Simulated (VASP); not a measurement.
Input of a VASP 6.6.1 run:

POSCAR

```
Fe
1.0
   -1.4583870000      1.4583870000      1.4583870000
    1.4583870000     -1.4583870000      1.4583870000
    1.4583870000      1.4583870000     -1.4583870000
Fe
1
Direct
    0.0000000000      0.0000000000      0.0000000000
```

INCAR.step1

```
PREC = Accurate ; ENCUT = 660
ISMEAR = -1 ; SIGMA = 0.1
LREAL = F ; LASPH = T
NELM = 120 ; NBANDS = 10
GGA = PE ; ALGO = Normal
EDIFF = 1E-5 ; LWAVE = T
LCHARG = F ; GGA_COMPAT = F
```

INCAR.step2

```
PREC = Accurate ; ENCUT = 660
EDIFF = 1E-6 ; ISMEAR = -1
SIGMA = 0.1 ; LREAL = F
LASPH = T ; NELM = 120
ALGO = Normal ; ISIF = 2
LWAVE = F ; LCHARG = T
METAGGA = R2SCAN ; LMIXTAU = T
LELF = T ; LVHAR = T
NBANDS = 10 ; ISTART = 1
GGA_COMPAT = F
```

The input KPOINTS:

```
Automatic mesh
0
Gamma
  16 16 16
```

Potentials or basis: VASP PAW PBE potentials, release 64 (Fe).

Launch:

```bash
$ cat potpaw_PBE.64/Fe/POTCAR > POTCAR
$ cp INCAR.step1 INCAR
$ mpirun -np 1 vasp_std > vasp.out
$ cp INCAR.step2 INCAR
$ mpirun -np 1 vasp_std > vasp.out
```

**Question.** What does it give for the pressure?

**Answer.** -36.4 GPa.

**Question.** Predict the band gap on the k mesh.

**Answer.** Zero (bands 4 and 5 overlap by 1.58 eV).

Caveat: the cell stands under tension; the PAW data sets were made with another functional, which shifts forces and pressure a little; the run has no spin polarisation. Spin polarisation is off, so any magnetic state and its effect on volume and gap are missing.

Cost: a run of the r2SCAN single point behind this took 55 s (wall time) on one MPI rank of Intel Xeon 8481C. The host was shared, so the time is rough.
